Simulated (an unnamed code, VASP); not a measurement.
BeBi3: VASP beside the unnamed code

```
Be Bi
1.0
     8.56758    0.00000    0.00000
    -4.28379    7.41975    0.00000
     0.00000    0.00000    3.84847
Be Bi
2 6
Direct
  0.33333 0.66667 0.25000
  0.66667 0.33333 0.75000
  0.79175 0.58349 0.25000
  0.20825 0.79175 0.75000
  0.41651 0.20825 0.25000
  0.20825 0.41651 0.75000
  0.79175 0.20825 0.25000
  0.58349 0.79175 0.75000
```

Alike in both runs: functional PBE; k mesh 3 × 3 × 4; occupations gaussian, width 0.1 eV; no spin polarisation.

The unnamed code relaxed the structure, and its values are those at the end. VASP's run is a single point on that final structure, the one shown.

|  | VASP | unnamed code |
| --- | --- | --- |
| version | VASP 6.6.1 | unnamed code |
| potentials or method | VASP PAW PBE potentials, release 64 (Be, Bi_d) | scalar-relativistic, plane waves, PAW |
| plane-wave cutoff (eV) | 520 | 420 |
| valence electrons in the cell | 94 | 94 |

```tsv
	VASP	unnamed code	unnamed code less VASP
gap on the k mesh at the Fermi level (eV)	none	none	-
pressure (GPa)	0.0	0.0	+0.05
```

A gap of «none» marks a metal or a gap that the smearing closes.

The k mesh is coarse, so the values compare programs but aren't converged. Spin-orbit coupling is off throughout.

Run times:

|  | VASP | unnamed code |
| --- | --- | --- |
| wall time | not given | 139 s |
| run on | 1 core | 1 thread |
| processor | Intel Xeon 6975P-C (Granite Rapids) | Arm Neoverse V1 |
| launch command | `mpirun -np 1 vasp_std > vasp.out` | `dft run input.yaml --threads 1 --pin off --max-ram 2560MiB --backend cpu --events-out ev --progress --plain --runs-dir out` |

Each time is that of a single run on a shared host, so it is rough. The unnamed code's time covers its whole relaxation, of 18 steps. The unnamed code was a development build. These times show the scale of the cost.
